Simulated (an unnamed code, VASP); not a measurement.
**Hf2TaN3 in VASP and in the unnamed code**

Contents of INCAR:

```
ALGO     = Normal         # electronic algorithm
EDIFF    = 1E-6           # SCF threshold, eV
ENCUT    = 600            # plane-wave cutoff, eV
GGA      = PE             # functional
GGA_COMPAT= F            
ISIF     = 2              # what is computed and relaxed
ISMEAR   = 0              # smearing method
ISPIN    = 2              # spin polarisation
LASPH    = T              # aspherical terms in the spheres
LCHARG   = F              # write CHGCAR
LMAXMIX  = 4              # l up to which the mixer works
LORBIT   = 11             # projections on sites
LREAL    = F              # projectors in reciprocal space
LWAVE    = F              # write WAVECAR
MAGMOM   = 0 0 1 0 0 0    # initial moments
NBANDS   = 36             # bands
NELM     = 200            # most SCF steps
PREC     = Accurate       # precision mode
SIGMA    = 0.1            # smearing width, eV
```

KPOINTS

```
k-points
0
Gamma
  6 6 2
```

The input POSCAR:

```
Hf2TaN3
1.0
    3.2853603600      0.0000000000      0.0000000000
    0.0000000000      3.2853603600      0.0000000000
    0.0000000000      0.0000000000      8.0086993900
Hf Ta N
2 1 3
Direct
    0.0000000000      0.0000000000      0.0094770000
    0.5000000000      0.5000000000      0.4938240100
    0.5000000000      0.5000000000      0.1658110000
    0.0000000000      0.0000000000      0.6709480300
    0.0000000000      0.0000000000      0.3257620000
    0.5000000000      0.5000000000      0.8341779700
```

Input for the unnamed code:

```yaml
crystal:
  lattice:
    - [3.28536036, 0.0, 0.0]
    - [0.0, 3.28536036, 0.0]
    - [0.0, 0.0, 8.00869939]
  atoms:
    - { symbol: Hf, position: [0.0, 0.0, 0.009477] }
    - { symbol: Hf, position: [0.5, 0.5, 0.49382401] }
    - { symbol: Ta, position: [0.5, 0.5, 0.165811], spin: 1.0 }
    - { symbol: "N", position: [0.0, 0.0, 0.67094803] }
    - { symbol: "N", position: [0.0, 0.0, 0.325762] }
    - { symbol: "N", position: [0.5, 0.5, 0.83417797] }
basis:
  ecutwfc: 420
kpoints:
  mp_grid: { grid: [6, 6, 2] }
hamiltonian:
  xc: pbe
scf:
  occupations: { method: gaussian, width: 0.1 }
  lower_state_search: "off"
output:
  forces: true
  stress: true
  eigenvalues: true
  populations: true
magnetization:
  spin_polarized: true
```

Change from the starting cell: species swapped into the Dy2CuAg3 type (P4mm, No. 99).

Alike in both runs: task single point; functional PBE; k mesh 6 × 6 × 2; occupations gaussian, width 0.1 eV; collinear spin.

```csv
,VASP,unnamed code
version,VASP 6.6.1,unnamed code
potentials or method,"VASP PAW PBE potentials, release 64 (Hf_pv, Ta_pv, N)","scalar-relativistic, plane waves, PAW"
plane-wave cutoff (eV),600,420
valence electrons in the cell,46,80
```

The unnamed code gave:

| Quantity | Value |
| --- | --- |
| gap on the k mesh at the Fermi level (eV) | none |
| pressure (GPa) | -11.5 |
| traceless stress, the component that is largest in VASP (GPa) | -1.74 |
| rms of the force components (eV/Å) | 3.059 |
| net moment per atom (μB) | 0.00 |

**Question.** What did VASP give for the same quantities?

**Answer.** gap on the k mesh at the Fermi level (eV): none; pressure (GPa): -12.2; traceless stress, the component that is largest in VASP (GPa): -1.78; rms of the force components (eV/Å): 3.051; net moment per atom (μB): 0.00.

Atom by atom the forces differ by 0.014 eV/Å (rms over components). A gap of «none» marks a metal or a gap that the smearing closes. With one functional, cell and mesh, what is left measures potentials, basis and numerics. VASP's potentials hold 46 valence electrons a cell and the unnamed code's 80, so a difference there can come from the potentials and not from the codes. The unnamed code's warnings: seeded moment not kept.

The k mesh is coarse, so the values compare programs but aren't converged. Spin-orbit coupling is off throughout.

How long it took:

- unnamed code: 22 s of wall time on 1 thread of an Intel Xeon 6975P-C (Granite Rapids), started by `dft run input.yaml --threads 1 --pin off --max-ram 2560MiB --backend cpu --events-out ev --progress --plain --runs-dir out`.

Each time is that of a single run on a shared host, so it is rough. A run may also have computed things that aren't shown. The unnamed code was a development build.
